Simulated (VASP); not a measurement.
# Pb3Se (R-3c) in VASP: single point with PBE

Aim: the single point of Pb3Se with PBE.

Everything below comes from runs of VASP 6.6.1. Logs are shortened: lines on timing, memory, paths and dates and some standing lists are left out, and cuts for length are marked.

### 1 The cell of the first run

It takes space group R-3c (No. 167, trigonal). Conventional cell: a = 7.416 Å, b = 7.416 Å, c = 16.111 Å, α = 90.00°, β = 90.00°, γ = 120.00°. Pb (site symmetry 2) has 2 Se at 3.04 Å and 8 Pb at 3.45 to 3.83 Å within 4.0 Å. Within 4.0 Å of Se (site symmetry -3) lie 6 Pb at 3.04 Å.

### 2 Single point, PBE

Input file INCAR:

```
ALGO     = Normal         # electronic algorithm
EDIFF    = 1E-6           # SCF threshold, eV
ENCUT    = 500            # plane-wave cutoff, eV
GGA      = PE             # functional
GGA_COMPAT= False        
ISIF     = 2              # what is computed and relaxed
ISMEAR   = 0              # smearing method
LASPH    = True           # aspherical terms in the spheres
LCHARG   = True           # write CHGCAR
LELF     = True           # ELF
LREAL    = False          # projectors in reciprocal space
LVHAR    = True         
LWAVE    = False          # write WAVECAR
NBANDS   = 58             # bands
NELM     = 120            # most SCF steps
PREC     = Accurate       # precision mode
SIGMA    = 0.1            # smearing width, eV
```

Input file KPOINTS:

```
k-points
0
Gamma
  6 6 6
```

Input file POSCAR:

```
Pb3Se
1.0
    3.7077567692      2.1406743688      5.3703165570
   -3.7077567692      2.1406743688      5.3703165570
    0.0000000000     -4.2813487376      5.3703165570
Pb Se
6 2
Direct
    0.0217584681      0.4782415319      0.7500000000
    0.7500000000      0.0217584681      0.4782415319
    0.4782415319      0.7500000000      0.0217584681
    0.9782415319      0.5217584681      0.2500000000
    0.2500000000      0.9782415319      0.5217584681
    0.5217584681      0.2500000000      0.9782415319
    0.5000000000      0.5000000000      0.5000000000
    0.0000000000      0.0000000000      0.0000000000
```

Potentials or basis: VASP PAW PBE potentials, release 64 (Pb_d, Se).

Command:

```bash
cat potpaw_PBE.64/Pb_d/POTCAR potpaw_PBE.64/Se/POTCAR > POTCAR
mpirun -np 1 vasp_std > vasp.out
```

OUTCAR:

```text
EDIFF = 1E-6
   ENCUT = 500
   GGA = PE
   ISIF = 2
   ISMEAR = 0
   LASPH = True
   LREAL = False
   NELM = 120
   PREC = Accurate

 ion  position               nearest neighbor table
   1  0.022  0.478  0.750-   7 3.04   8 3.04   4 3.45   4 3.45   2 3.49   3 3.49   5 3.83   6 3.83
                             5 3.83   6 3.83
   2  0.750  0.022  0.478-   7 3.04   8 3.04   5 3.45   5 3.45   1 3.49   3 3.49   4 3.83   6 3.83
                             6 3.83   4 3.83
   3  0.478  0.750  0.022-   8 3.04   7 3.04   6 3.45   6 3.45   1 3.49   2 3.49   4 3.83   5 3.83
                             5 3.83   4 3.83
   4  0.978  0.522  0.250-   7 3.04   8 3.04   1 3.45   1 3.45   6 3.49   5 3.49   2 3.83   3 3.83
                             3 3.83   2 3.83
   5  0.250  0.978  0.522-   7 3.04   8 3.04   2 3.45   2 3.45   4 3.49   6 3.49   1 3.83   3 3.83
                             3 3.83   1 3.83
   6  0.522  0.250  0.978-   8 3.04   7 3.04   3 3.45   3 3.45   4 3.49   5 3.49   1 3.83   2 3.83
                             2 3.83   1 3.83
   7  0.500  0.500  0.500-   2 3.04   5 3.04   4 3.04   1 3.04   3 3.04   6 3.04
   8  0.000  0.000  0.000-   3 3.04   6 3.04   4 3.04   1 3.04   5 3.04   2 3.04

  LATTYP: Found a trigonal (rhomboedric) cell.
 ALAT       =     6.8680599106
 COS(alpha) =     0.4171130680

  Lattice vectors:

 A1 = (   3.7077567692,   2.1406743688,   5.3703165570)
 A2 = (  -3.7077567692,   2.1406743688,   5.3703165570)
 A3 = (   0.0000000000,  -4.2813487376,   5.3703165570)

Analysis of symmetry for initial positions (statically):
=====================================================================
 Subroutine PRICEL returns:
 Original cell was already a primitive cell.

 Routine SETGRP: Setting up the symmetry group for a
 trigonal (rhombohedral) supercell.

 Subroutine GETGRP returns: Found 12 space group operations
 (whereof  6 operations were pure point group operations)
 out of a pool of 12 trial point group operations.

The static configuration has the point symmetry S_6 .
 The point group associated with its full space group is D_3d.

Analysis of symmetry for dynamics (positions and initial velocities):
=====================================================================
 Subroutine PRICEL returns:
 Original cell was already a primitive cell.

 Routine SETGRP: Setting up the symmetry group for a
 trigonal (rhombohedral) supercell.

 Subroutine GETGRP returns: Found 12 space group operations
 (whereof  6 operations were pure point group operations)
 out of a pool of 12 trial point group operations.

The dynamic configuration has the point symmetry S_6 .
 The point group associated with its full space group is D_3d.

 Subroutine INISYM returns: Found 12 space group operations
 (whereof  6 operations are pure point group operations),
 and found     1 'primitive' translations

----------------------------------------------------------------------------------------

                                     Primitive cell

  volume of cell :     255.7484

  direct lattice vectors                    reciprocal lattice vectors
     3.707756769  2.140674369  5.370316557     0.134852427  0.077857085  0.062069587
    -3.707756769  2.140674369  5.370316557    -0.134852427  0.077857085  0.062069587
     0.000000000 -4.281348738  5.370316557     0.000000000 -0.155714170  0.062069587

  length of vectors
     6.868059911  6.868059911  6.868059911     0.167629164  0.167629164  0.167629164

  position of ions in fractional coordinates (direct lattice)
     0.021758468  0.478241532  0.750000000
     0.750000000  0.021758468  0.478241532
     0.478241532  0.750000000  0.021758468
     0.978241532  0.521758468  0.250000000
     0.250000000  0.978241532  0.521758468
     0.521758468  0.250000000  0.978241532
     0.500000000  0.500000000  0.500000000
     0.000000000  0.000000000  0.000000000

  ion indices of the primitive-cell ions
   primitive index   ion index
                 1           1
                 2           2
                 3           3
                 4           4
                 5           5
                 6           6
                 7           7
                 8           8

----------------------------------------------------------------------------------------

 KPOINTS: k-points

Automatic generation of k-mesh.
 Grid dimensions read from file:
 generate k-points for:    6    6    6

 Generating k-lattice:

  Cartesian coordinates                     Fractional coordinates (reciprocal lattice)
     0.022475405  0.012976181  0.010344931     0.166666667  0.000000000  0.000000000
    -0.022475405  0.012976181  0.010344931     0.000000000  0.166666667  0.000000000
     0.000000000 -0.025952362  0.010344931     0.000000000  0.000000000  0.166666667

  Length of vectors
     0.027938194  0.027938194  0.027938194

  Shift w.r.t. Gamma in fractional coordinates (k-lattice)
     0.000000000  0.000000000  0.000000000

 Subroutine IBZKPT returns following result:
 ===========================================

 Found     32 irreducible k-points:

 Following reciprocal coordinates:
            Coordinates               Weight
  0.000000  0.000000  0.000000      1.000000
  0.166667 -0.000000 -0.000000      6.000000
  0.333333 -0.000000 -0.000000      6.000000
  0.500000 -0.000000 -0.000000      3.000000
  0.166667  0.166667 -0.000000      6.000000
  0.333333  0.166667 -0.000000     12.000000
[... 16 lines left out ...]
  0.500000  0.500000  0.166667      6.000000
 -0.333333  0.500000  0.166667     12.000000
 [... further k-points ...]
   k-points           NKPTS =     32   k-points in BZ     NKDIM =     32   number of bands    NBANDS=     58
   number of dos      NEDOS =    301   number of ions     NIONS =      8
   total plane-waves  NPLWV = 125000
   dimension x,y,z NGX =    50 NGY =   50 NGZ =   50
   dimension x,y,z NGXF=   100 NGYF=  100 NGZF=  100
   ions per type =               6   2
   NGX,Y,Z   is equivalent  to a cutoff of  12.10, 12.10, 12.10 a.u.
   NGXF,Y,Z  is equivalent  to a cutoff of  24.21, 24.21, 24.21 a.u.
 SYSTEM =  unknown system
   PREC   = accura    normal or accurate (medium, high low for compatibility)
   ISTART =      0    job   : 0-new  1-cont  2-samecut
   ICHARG =      2    charge: 1-file 2-atom 10-const
   ISPIN  =      1    spin polarized calculation?
   LNONCOLLINEAR =      F non collinear calculations
   LSORBIT =      F    spin-orbit coupling
   LASPH  =      T    aspherical Exc in radial PAW
   ENCUT  =  500.0 eV  36.75 Ry    6.06 a.u.  12.52 12.52 12.52*2*pi/ulx,y,z
   NELM   =    120;   NELMIN=  2; NELMDL= -5     # of ELM steps
   EDIFF  = 0.1E-05   stopping-criterion for ELM
   LREAL  =      F    real-space projection
   EDIFFG = 0.1E-04   stopping-criterion for IOM
   NSW    =      0    number of steps for IOM
   IBRION =     -1    ionic relax: 0-MD 1-quasi-New 2-CG
   NFREE  =      0    steps in history (QN), initial steepest desc. (CG)
   ISIF   =      2    stress and relaxation
   ISYM   =      2    0-nonsym 1-usesym 2-fastsym
   POTIM  = 0.5000    time-step for ionic-motion
   TEBEG  =    0.0;   TEEND  =   0.0 temperature during run
   PSTRESS=    0.0 pullay stress
   NELECT =      96.0000    total number of electrons
   NUPDOWN=      -1.0000    fix difference up-down
   EMIN   =  10.00;   EMAX   =-10.00  energy-range for DOS
   EFERMI =   0.00;   METHOD = LEGACY
   ISMEAR =     0;   SIGMA  =   0.10  broadening in eV -4-tet -1-fermi 0-gaus
   EFERMI_NEDOS =   21; number of points for ismear=-14 and -15
   IALGO  =     38    algorithm
   IMIX   =      4    mixing-type and parameters
     AMIX     =   0.40;   BMIX     =  1.00
     AMIX_MAG =   1.60;   BMIX_MAG =  1.00
  volume/ion in A,a.u.               =      31.97       215.73
  Fermi-wavevector in a.u.,A,eV,Ry     =   1.180939  2.231652 18.974925  1.394618
  Thomas-Fermi vector in A             =   2.317222
   LORBIT       =      0    0 simple, 1 ext, 2 COOP (PROOUT), +10 PAW based schemes
   GGA     = PE    functional components
   LHFCALC =     F    Hartree Fock is set to
   AEXX    =    0.0000 exact exchange contribution
   IVDW    =     0    specifies the selected vdW correction
   LEPSILON=     F    determine dielectric tensor
   LRPA    =     F    only Hartree local field effects (RPA)
 non-spin polarized calculation
 Gauss-broadening in eV      SIGMA  =   0.10
  energy-cutoff  :      500.00
  volume of cell :      255.75
 maximum number of plane-waves:      6565
   NGX = 25   NGY = 25   NGZ = 25

 number of electron      96.0000014 magnetization

 Free energy of the ion-electron system (eV)
  ---------------------------------------------------
  ext. energy  EPLUGINS =         0.00000000
  ---------------------------------------------------
  free energy    TOTEN  =       -28.86946708 eV

  energy without entropy =      -28.85233082  energy(sigma->0) =      -28.86089895

 E-fermi :   5.5668     XC(G=0):  -9.4910

 val. band max:        5.5362767741   @ k =  -0.1667   0.3333   0.1667
 cond. band min:       5.5677616793   @ k =   0.1667  -0.0000  -0.0000
 fundamental gap:      0.0314849052
 Fermi energy:         5.5667574537

 k-point     1 :       0.0000    0.0000    0.0000
  band No.  band energies     occupation
      1     -11.5623      2.00000
      2     -11.5492      2.00000
      3     -11.5492      2.00000
      4     -11.5187      2.00000
      5     -11.5177      2.00000
      6     -11.5177      2.00000
[... 50 lines left out ...]
     57       8.9648      0.00000
     58      10.4819      0.00000

 k-point     2 :       0.1667   -0.0000   -0.0000
  band No.  band energies     occupation
      1     -11.5633      2.00000
      2     -11.5519      2.00000
      3     -11.5409      2.00000
      4     -11.5347      2.00000
      5     -11.5171      2.00000
      6     -11.5158      2.00000
[... 50 lines left out ...]
     57       9.3008      0.00000
     58       9.9223      0.00000

 k-point     3 :       0.3333   -0.0000   -0.0000
  band No.  band energies     occupation
      1     -11.5668      2.00000
      2     -11.5600      2.00000
      3     -11.5464      2.00000
      4     -11.5359      2.00000
      5     -11.5154      2.00000
      6     -11.5112      2.00000
[... 1216 lines left out ...]
      3     -11.5347      2.00000
      4     -11.5215      2.00000
      5     -11.5191      2.00000
      6     -11.5065      2.00000
[... 50 lines left out ...]
     57       8.3957      0.00000
     58       9.3688      0.00000

 k-point    24 :      -0.3333    0.5000    0.1667
  band No.  band energies     occupation
      1     -11.5634      2.00000
      2     -11.5494      2.00000
      3     -11.5432      2.00000
      4     -11.5269      2.00000
      5     -11.5200      2.00000
      6     -11.5125      2.00000
[... 50 lines left out ...]
     57       8.8630      0.00000
     58       9.4370      0.00000

 [... further k-points ...]
[... 5 lines left out ...]
  --------------------------------------------------------------------------------------
  -------------------------------------------------------------------------------------
  Total        0.0189833      0.0189833      0.0134833      0.0000000     -0.0000000     -0.0000000
  in kB        0.1189237      0.1189237      0.0844681      0.0000000     -0.0000000     -0.0000000
  external PRESSURE =       0.1074385 kB  Pullay stress =       0.0000000 kB

 VOLUME and BASIS-vectors are now :
 -----------------------------------------------------------------------------
  energy-cutoff  :      500.00
  volume of cell :      255.75
      direct lattice vectors                 reciprocal lattice vectors
     3.707756769  2.140674369  5.370316557     0.134852427  0.077857085  0.062069587
    -3.707756769  2.140674369  5.370316557    -0.134852427  0.077857085  0.062069587
     0.000000000 -4.281348738  5.370316557     0.000000000 -0.155714170  0.062069587

 POSITION                                       TOTAL-FORCE (eV/Angst)
 -----------------------------------------------------------------------------------
     -1.69253     -2.14067      6.71290        -0.002440      0.000000     -0.000000
      2.70014     -0.39544      6.71290         0.001220     -0.002113     -0.000000
     -1.00761      2.53611      6.71290         0.001220      0.002113     -0.000000
      1.69253      2.14067      9.39805         0.002440     -0.000000      0.000000
     -2.70014      0.39544      9.39805        -0.001220      0.002113     -0.000000
      1.00761     -2.53611      9.39805        -0.001220     -0.002113     -0.000000
      0.00000      0.00000      8.05547        -0.000000     -0.000000     -0.000000
      0.00000      0.00000      0.00000        -0.000000      0.000000     -0.000000
 -----------------------------------------------------------------------------------
    total drift:                                0.000000     -0.000000     -0.000000

  FREE ENERGIE OF THE ION-ELECTRON SYSTEM (eV)
  ---------------------------------------------------
  free  energy   TOTEN  =       -28.8694670798 eV

  energy  without entropy=      -28.8523308222  energy(sigma->0) =      -28.86089895
```

It took 8.7 min on 1 thread of Oxide Virtual Turin-like, shared host; peak memory 0.5 GiB.

What came out:

- Free energy: -28.8695 eV
- Pressure: 0.0 GPa
- Band gap on the k mesh: zero (bands 48 and 49 overlap by 0.85 eV)

Forces on the atoms (eV/Å):
```
Pb  -0.002  0.000  0.000
Pb   0.001 -0.002  0.000
Pb   0.001  0.002  0.000
Pb   0.002  0.000  0.000
Pb  -0.001  0.002  0.000
Pb  -0.001 -0.002  0.000
Se   0.000  0.000  0.000
Se   0.000  0.000  0.000
```

Caveat: spin-orbit coupling is left out, which moves the levels of the heavy elements.

The gap in the log of VASP goes by the Fermi energy; the results here count the filled bands.